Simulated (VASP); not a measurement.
# GaN (I-4m2) in VASP: single point with r2SCAN

Aim: the single point of GaN with r2SCAN.

Everything below comes from runs of VASP 6.6.1. Logs are shortened: lines on timing, memory, paths and dates and some standing lists are left out, and cuts for length are marked.

**1. The cell of the first run**

Symmetry: I-4m2, No. 119, tetragonal system. The conventional cell has a = 3.059 Å, b = 3.059 Å, c = 4.868 Å, α = 90.00°, β = 90.00°, γ = 90.00°. Ga (site symmetry -4m2) has 4 N at 1.95 Å within 2.6 Å. Within 2.6 Å of N (site symmetry -4m2) lie 4 Ga at 1.95 Å.

**2. Single point, r2SCAN (strain -0.040 along x and y, +0.080 along z)**

Contents of POSCAR:

```
GaN
1.0
    0.0000000000      2.1633605832      2.4337806561
    2.1633605832      0.0000000000      2.4337806561
    2.1633605832      2.1633605832      0.0000000000
Ga N
1 1
Direct
    0.0000000000      0.0000000000      0.0000000000
    0.7500000000      0.7500000000      0.7500000000
```

Contents of INCAR.step1:

```
SYSTEM = GaN
PREC = Accurate
ENCUT = 1460
ISMEAR = 0
SIGMA = 0.05
LREAL = .False.
LASPH = .True.
NELM = 120
NBANDS = 16
GGA = PE
ALGO = Normal
EDIFF = 1E-5
LWAVE = .True.
LCHARG = .False.
GGA_COMPAT = .False.
```

Contents of INCAR.step2:

```
SYSTEM = GaN
PREC = Accurate
ENCUT = 1460
EDIFF = 1E-6
ISMEAR = 0
SIGMA = 0.05
LREAL = .False.
LASPH = .True.
NELM = 120
ALGO = Normal
ISIF = 2
LWAVE = .False.
LCHARG = .True.
METAGGA = R2SCAN
LMIXTAU = .True.
LELF = .True.
LVHAR = .True.
NBANDS = 16
ISTART = 1
GGA_COMPAT = .False.
```

Contents of KPOINTS:

```
Automatic mesh
0
Gamma
  10 10 10
  0 0 0
```

Potentials or basis: VASP PAW PBE potentials, release 64 (Ga_d, N_h).

Launch:

```
$ cat potpaw_PBE.64/Ga_d/POTCAR potpaw_PBE.64/N_h/POTCAR > POTCAR
$ cp INCAR.step1 INCAR
$ mpirun -np 1 vasp_std > vasp.out
$ cp INCAR.step2 INCAR
$ mpirun -np 1 vasp_std > vasp.out
```

OUTCAR:

```text
SYSTEM = GaN
   PREC = Accurate
   ENCUT = 1460
   EDIFF = 1E-6
   ISMEAR = 0
   LREAL = .False.
   LASPH = .True.
   NELM = 120
   ISIF = 2
   METAGGA = R2SCAN
   ISTART = 1

 ion  position               nearest neighbor table
   1  0.000  0.000  0.000-   2 1.95   2 1.95   2 1.95   2 1.95
   2  0.750  0.750  0.750-   1 1.95   1 1.95   1 1.95   1 1.95

  LATTYP: Found a body centered tetragonal cell.
 ALAT       =     3.0594538771
 C/A-ratio  =     1.5909902577

  Lattice vectors:

 A1 = (  -2.1633605832,   0.0000000000,   2.4337806561)
 A2 = (   2.1633605832,   0.0000000000,   2.4337806561)
 A3 = (   0.0000000000,   2.1633605832,  -2.4337806561)

Analysis of symmetry for initial positions (statically):
=====================================================================
 Subroutine PRICEL returns:
 Original cell was already a primitive cell.

 Routine SETGRP: Setting up the symmetry group for a
 body centered tetragonal supercell.

 Subroutine GETGRP returns: Found  8 space group operations
 (whereof  8 operations were pure point group operations)
 out of a pool of 16 trial point group operations.

The static configuration has the point symmetry D_2d.

Analysis of symmetry for dynamics (positions and initial velocities):
=====================================================================
 Subroutine PRICEL returns:
 Original cell was already a primitive cell.

 Routine SETGRP: Setting up the symmetry group for a
 body centered tetragonal supercell.

 Subroutine GETGRP returns: Found  8 space group operations
 (whereof  8 operations were pure point group operations)
 out of a pool of 16 trial point group operations.

The dynamic configuration has the point symmetry D_2d.

 Subroutine INISYM returns: Found  8 space group operations
 (whereof  8 operations are pure point group operations),
 and found     1 'primitive' translations

----------------------------------------------------------------------------------------

                                     Primitive cell

  volume of cell :      22.7808

  direct lattice vectors                    reciprocal lattice vectors
     0.000000000  2.163360583  2.433780656    -0.231121896  0.231121896  0.205441685
     2.163360583  0.000000000  2.433780656     0.231121896 -0.231121896  0.205441685
     2.163360583  2.163360583  0.000000000     0.231121896  0.231121896 -0.205441685

  length of vectors
     3.256288884  3.256288884  3.059453877     0.386058218  0.386058218  0.386058218

  position of ions in fractional coordinates (direct lattice)
     0.000000000  0.000000000  0.000000000
     0.750000000  0.750000000  0.750000000

  ion indices of the primitive-cell ions
   primitive index   ion index
                 1           1
                 2           2

----------------------------------------------------------------------------------------

 KPOINTS: Automatic mesh

Automatic generation of k-mesh.
 Grid dimensions read from file:
 generate k-points for:   10   10   10

 Generating k-lattice:

  Cartesian coordinates                     Fractional coordinates (reciprocal lattice)
    -0.023112190  0.023112190  0.020544169     0.100000000  0.000000000  0.000000000
     0.023112190 -0.023112190  0.020544169     0.000000000  0.100000000  0.000000000
     0.023112190  0.023112190 -0.020544169     0.000000000  0.000000000  0.100000000

  Length of vectors
     0.038605822  0.038605822  0.038605822

  Shift w.r.t. Gamma in fractional coordinates (k-lattice)
     0.000000000  0.000000000  0.000000000

 Subroutine IBZKPT returns following result:
 ===========================================

 Found    102 irreducible k-points:

 Following reciprocal coordinates:
            Coordinates               Weight
  0.000000  0.000000  0.000000      1.000000
  0.100000  0.000000  0.000000      8.000000
  0.200000  0.000000  0.000000      8.000000
  0.300000  0.000000  0.000000      8.000000
  0.400000  0.000000  0.000000      8.000000
  0.500000  0.000000  0.000000      4.000000
[... 16 lines left out ...]
  0.300000  0.300000  0.000000      2.000000
  0.400000  0.300000  0.000000      8.000000
 [... further k-points ...]
   k-points           NKPTS =    102   k-points in BZ     NKDIM =    102   number of bands    NBANDS=     16
   number of dos      NEDOS =    301   number of ions     NIONS =      2
   total plane-waves  NPLWV =  70560
   dimension x,y,z NGX =    42 NGY =   42 NGZ =   40
   dimension x,y,z NGXF=    84 NGYF=   84 NGZF=   80
   ions per type =               1   1
   NGX,Y,Z   is equivalent  to a cutoff of  21.44, 21.44, 21.74 a.u.
   NGXF,Y,Z  is equivalent  to a cutoff of  42.89, 42.89, 43.47 a.u.
 SYSTEM =  GaN
   PREC   = accura    normal or accurate (medium, high low for compatibility)
   ISTART =      1    job   : 0-new  1-cont  2-samecut
   ICHARG =      0    charge: 1-file 2-atom 10-const
   ISPIN  =      1    spin polarized calculation?
   LNONCOLLINEAR =      F non collinear calculations
   LSORBIT =      F    spin-orbit coupling
   LASPH  =      T    aspherical Exc in radial PAW
   ENCUT  = 1460.0 eV 107.31 Ry   10.36 a.u.  10.15 10.15  9.53*2*pi/ulx,y,z
   NELM   =    120;   NELMIN=  2; NELMDL=  0     # of ELM steps
   EDIFF  = 0.1E-05   stopping-criterion for ELM
   LREAL  =      F    real-space projection
   EDIFFG = 0.1E-04   stopping-criterion for IOM
   NSW    =      0    number of steps for IOM
   IBRION =     -1    ionic relax: 0-MD 1-quasi-New 2-CG
   NFREE  =      0    steps in history (QN), initial steepest desc. (CG)
   ISIF   =      2    stress and relaxation
   ISYM   =      2    0-nonsym 1-usesym 2-fastsym
   POTIM  = 0.5000    time-step for ionic-motion
   TEBEG  =    0.0;   TEEND  =   0.0 temperature during run
   PSTRESS=    0.0 pullay stress
   NELECT =      18.0000    total number of electrons
   NUPDOWN=      -1.0000    fix difference up-down
   EMIN   =  10.00;   EMAX   =-10.00  energy-range for DOS
   EFERMI =   0.00;   METHOD = LEGACY
   ISMEAR =     0;   SIGMA  =   0.05  broadening in eV -4-tet -1-fermi 0-gaus
   EFERMI_NEDOS =   21; number of points for ismear=-14 and -15
   IALGO  =     38    algorithm
   IMIX   =      4    mixing-type and parameters
     AMIX     =   0.40;   BMIX     =  1.00
     AMIX_MAG =   1.60;   BMIX_MAG =  1.00
  volume/ion in A,a.u.               =      11.39        76.87
  Fermi-wavevector in a.u.,A,eV,Ry     =   1.513477  2.860057 31.165690  2.290614
  Thomas-Fermi vector in A             =   2.623263
   LORBIT       =      0    0 simple, 1 ext, 2 COOP (PROOUT), +10 PAW based schemes
   METAGGA = R2SCAN    functional components
   LHFCALC =     F    Hartree Fock is set to
   AEXX    =    0.0000 exact exchange contribution
   IVDW    =     0    specifies the selected vdW correction
   LEPSILON=     F    determine dielectric tensor
   LRPA    =     F    only Hartree local field effects (RPA)
 non-spin polarized calculation
 Gauss-broadening in eV      SIGMA  =   0.05
  energy-cutoff  :     1460.00
  volume of cell :       22.78
 maximum number of plane-waves:      2916
 NGX is ok and might be reduce to    42

 number of electron      18.0000000 magnetization

 Free energy of the ion-electron system (eV)
  ---------------------------------------------------
  ext. energy  EPLUGINS =         0.00000000
  ---------------------------------------------------
  free energy    TOTEN  =       -21.79750553 eV

  energy without entropy =      -21.79750553  energy(sigma->0) =      -21.79750553

 E-fermi :   5.8863     XC(G=0): -12.6666

 val. band max:        5.5965291060   @ k =   0.0000   0.0000   0.0000
 cond. band min:       7.4532351302   @ k =   0.0000   0.0000   0.0000
 fundamental gap:      1.8567060241
 Fermi energy:         5.8863366418

 k-point     1 :       0.0000    0.0000    0.0000
  band No.  band energies     occupation
      1     -11.3740      2.00000
      2      -8.5895      2.00000
      3      -8.4495      2.00000
      4      -8.4495      2.00000
      5      -8.1575      2.00000
      6      -8.1568      2.00000
[... 8 lines left out ...]
     15      22.9914      0.00000
     16      24.0604      0.00000

 k-point     2 :       0.1000    0.0000    0.0000
  band No.  band energies     occupation
      1     -11.2608      2.00000
      2      -8.5643      2.00000
      3      -8.4361      2.00000
      4      -8.4234      2.00000
      5      -8.1617      2.00000
      6      -8.1526      2.00000
[... 8 lines left out ...]
     15      24.4658      0.00000
     16      25.1577      0.00000

 k-point     3 :       0.2000    0.0000    0.0000
  band No.  band energies     occupation
      1     -10.9712      2.00000
      2      -8.5092      2.00000
      3      -8.4041      2.00000
      4      -8.3005      2.00000
      5      -8.1692      2.00000
      6      -8.1285      2.00000
[... 8 lines left out ...]
     15      23.8900      0.00000
     16      23.9947      0.00000

 k-point     4 :       0.3000    0.0000    0.0000
  band No.  band energies     occupation
      1     -10.6479      2.00000
      2      -8.4718      2.00000
      3      -8.3741      2.00000
      4      -8.1685      2.00000
      5      -8.1386      2.00000
      6      -7.8982      2.00000
[... 8 lines left out ...]
     15      23.8199      0.00000
     16      24.2207      0.00000

 k-point     5 :       0.4000    0.0000    0.0000
  band No.  band energies     occupation
      1     -10.4373      2.00000
      2      -8.4568      2.00000
      3      -8.3608      2.00000
      4      -8.1564      2.00000
      5      -8.0925      2.00000
      6      -7.3456      2.00000
[... 8 lines left out ...]
     15      24.9525      0.00000
     16      25.7310      0.00000

 k-point     6 :       0.5000    0.0000    0.0000
  band No.  band energies     occupation
      1     -10.3719      2.00000
      2      -8.4535      2.00000
      3      -8.3585      2.00000
      4      -8.1489      2.00000
      5      -8.0753      2.00000
      6      -7.0158      2.00000
[... 8 lines left out ...]
     15      25.9984      0.00000
     16      26.7857      0.00000

 k-point     7 :       0.1000    0.1000    0.0000
  band No.  band energies     occupation
      1     -11.2433      2.00000
      2      -8.5509      2.00000
      3      -8.4248      2.00000
      4      -8.4248      2.00000
      5      -8.1702      2.00000
      6      -8.1530      2.00000
[... 8 lines left out ...]
     15      25.1411      0.00000
     16      26.8781      0.00000

 k-point     8 :       0.2000    0.1000    0.0000
  band No.  band energies     occupation
      1     -11.0276      2.00000
      2      -8.4927      2.00000
      3      -8.3926      2.00000
      4      -8.3500      2.00000
      5      -8.1756      2.00000
      6      -8.1517      2.00000
[... 8 lines left out ...]
     15      25.5950      0.00000
     16      26.0594      0.00000

 k-point     9 :       0.3000    0.1000    0.0000
  band No.  band energies     occupation
      1     -10.7197      2.00000
      2      -8.4565      2.00000
      3      -8.3589      2.00000
      4      -8.1663      2.00000
      5      -8.1510      2.00000
      6      -8.0618      2.00000
[... 8 lines left out ...]
     15      24.5666      0.00000
     16      25.4442      0.00000
[... 172 lines left out ...]
 k-point    19 :       0.5000    0.2000    0.0000
  band No.  band energies     occupation
      1     -10.3191      2.00000
      2      -8.4132      2.00000
      3      -8.2918      2.00000
      4      -8.1564      2.00000
      5      -8.1400      2.00000
      6      -7.0407      2.00000
[... 8 lines left out ...]
     15      25.9790      0.00000
     16      27.3410      0.00000

 k-point    20 :      -0.4000    0.2000    0.0000
  band No.  band energies     occupation
      1     -10.2909      2.00000
      2      -8.4257      2.00000
      3      -8.3001      2.00000
      4      -8.1622      2.00000
      5      -8.1327      2.00000
      6      -6.8104      2.00000
[... 8 lines left out ...]
     15      25.2451      0.00000
     16      25.8495      0.00000

 k-point    21 :      -0.3000    0.2000    0.0000
  band No.  band energies     occupation
      1     -10.3563      2.00000
      2      -8.4364      2.00000
      3      -8.3179      2.00000
      4      -8.1902      2.00000
      5      -8.1424      2.00000
      6      -7.1487      2.00000
[... 8 lines left out ...]
     15      24.2112      0.00000
     16      26.1734      0.00000

 k-point    22 :      -0.2000    0.2000    0.0000
  band No.  band energies     occupation
      1     -10.5254      2.00000
      2      -8.4565      2.00000
      3      -8.3511      2.00000
      4      -8.2003      2.00000
      5      -8.1788      2.00000
      6      -7.6521      2.00000
[... 8 lines left out ...]
     15      24.1623      0.00000
     16      25.3262      0.00000

 k-point    23 :       0.3000    0.3000    0.0000
  band No.  band energies     occupation
      1     -10.5292      2.00000
      2      -8.2917      2.00000
      3      -8.2722      2.00000
      4      -8.2722      2.00000
      5      -8.1265      2.00000
      6      -7.9699      2.00000
[... 8 lines left out ...]
     15      29.3356      0.00000
     16      30.0458      0.00000

 k-point    24 :       0.4000    0.3000    0.0000
  band No.  band energies     occupation
      1     -10.3727      2.00000
      2      -8.3187      2.00000
      3      -8.2416      2.00000
      4      -8.2398      2.00000
      5      -8.1227      2.00000
      6      -7.5815      2.00000
[... 8 lines left out ...]
     15      29.0517      0.00000
     16      29.7258      0.00000

 [... further k-points ...]

------------------------ aborting loop because EDIFF is reached ----------------------------------------

  FORCE on cell =-STRESS in cart. coord.  units (eV):
  Direction    XX          YY          ZZ          XY          YZ          ZX
  --------------------------------------------------------------------------------------
  -------------------------------------------------------------------------------------
  Total        0.9209033      0.9209033     -1.9359761      0.0000000      0.0000000      0.0000000
  in kB       64.7672371     64.7672371   -136.1574238      0.0000000      0.0000000      0.0000000
  external PRESSURE =      -2.2076498 kB  Pullay stress =       0.0000000 kB

 VOLUME and BASIS-vectors are now :
 -----------------------------------------------------------------------------
  energy-cutoff  :     1460.00
  volume of cell :       22.78
      direct lattice vectors                 reciprocal lattice vectors
     0.000000000  2.163360583  2.433780656    -0.231121896  0.231121896  0.205441685
     2.163360583  0.000000000  2.433780656     0.231121896 -0.231121896  0.205441685
     2.163360583  2.163360583  0.000000000     0.231121896  0.231121896 -0.205441685

 POSITION                                       TOTAL-FORCE (eV/Angst)
 -----------------------------------------------------------------------------------
      0.00000      0.00000      0.00000        -0.000000     -0.000000      0.000000
      3.24504      3.24504      3.65067         0.000000      0.000000     -0.000000
 -----------------------------------------------------------------------------------
    total drift:                               -0.000019     -0.000019      0.000029

  FREE ENERGIE OF THE ION-ELECTRON SYSTEM (eV)
  ---------------------------------------------------
  free  energy   TOTEN  =       -21.7975055268 eV

  energy  without entropy=      -21.7975055268  energy(sigma->0) =      -21.79750553
```

Wall time 8.9 min (1 thread of AMD EPYC 7R13 (Zen 3), shared host); peak memory 0.37 GiB.

Results:

| Property | Result |
| --- | --- |
| Free energy | -21.7975 eV |
| Pressure | -0.2 GPa |
| Band gap on the k mesh | 1.86 eV |

Stress tensor (GPa, compression positive):
```
  6.48   0.00   0.00
  0.00   6.48   0.00
  0.00   0.00 -13.62
```

Levels at points of the mesh, in eV from the valence-band top:
| k point | band 6 | band 7 | band 8 | band 9 | band 10 | band 11 | band 12 | band 13 |
| --- | --- | --- | --- | --- | --- | --- | --- | --- |
| (0.00, 0.00, 0.00) | -13.75 | -0.69 | 0.00 | 0.00 | 1.86 | 10.78 | 10.78 | 11.11 |
| (0.50, 0.00, 0.00) | -12.61 | -7.36 | -1.71 | -0.72 | 4.56 | 9.26 | 10.48 | 11.77 |
| (0.50, 0.50, 0.00) | -12.63 | -7.30 | -2.36 | -2.36 | 4.20 | 8.25 | 11.34 | 15.14 |
| (0.50, 0.00, 0.50) | -12.03 | -5.98 | -3.27 | -3.23 | 3.34 | 6.43 | 12.84 | 13.03 |

Caveat: the cell differs from its parent crystal (strain -0.040 along x and y, +0.080 along z); the stress differs along the axes, from -14 to 6 GPa; the PAW data sets were made with another functional, which shifts forces and pressure a little.
